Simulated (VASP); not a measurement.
Crystal: ZrC.

```
CELL_PARAMETERS angstrom
0.00000 2.36500 2.36500
2.36500 0.00000 2.36500
2.36500 2.36500 0.00000
ATOMIC_POSITIONS crystal
Zr 0.50000 0.50000 0.50000
C 0.00000 0.00000 0.00000
```

Program: VASP 6.6.1. Alike in all runs: task single point; cell as given.

Task: Order these runs on this cell by their pressure, lowest first.
A. level LDA; potentials or basis VASP PAW LDA potentials, release 64 (Zr_sv, C); spin non-collinear, zero start, SOC; k mesh 10 × 10 × 10; cutoff (eV) 600; smearing fermi-dirac 0.05 eV
B. level HSE06; potentials or basis VASP PAW PBE potentials, release 64 (Zr_sv, C); spin off; k mesh 8 × 8 × 8; cutoff (eV) 520; smearing fermi-dirac 0.05 eV; grid for exact exchange (PRECFOCK) Normal; share of exact exchange 0.25; screening parameter 0.2079 1/Å
C. level PBE; potentials or basis VASP PAW PBE potentials, release 64 (Zr_sv, C); spin off; k mesh 10 × 10 × 10; cutoff (eV) 600; smearing gaussian 0.015 eV

Result: A (-12.0 GPa), B (-5.5 GPa), C (-2.8 GPa).

Caveats: the cell stands under tension (at least some runs); the PAW data sets were made with another functional, which shifts forces and pressure a little (at least some runs).

Wall-clock times with 2 atoms in the input: PBE single point, 39 s on one MPI rank of Intel Xeon 8259CL; LDA single point with spin-orbit coupling, 2.6 min on one MPI rank of Intel Xeon 8259CL; HSE06 single point, 37 min on 4 MPI ranks of AMD EPYC 7R13 (Zen 3). Each time covers all that its run computed. The hosts were shared with other jobs, which can slow a run.
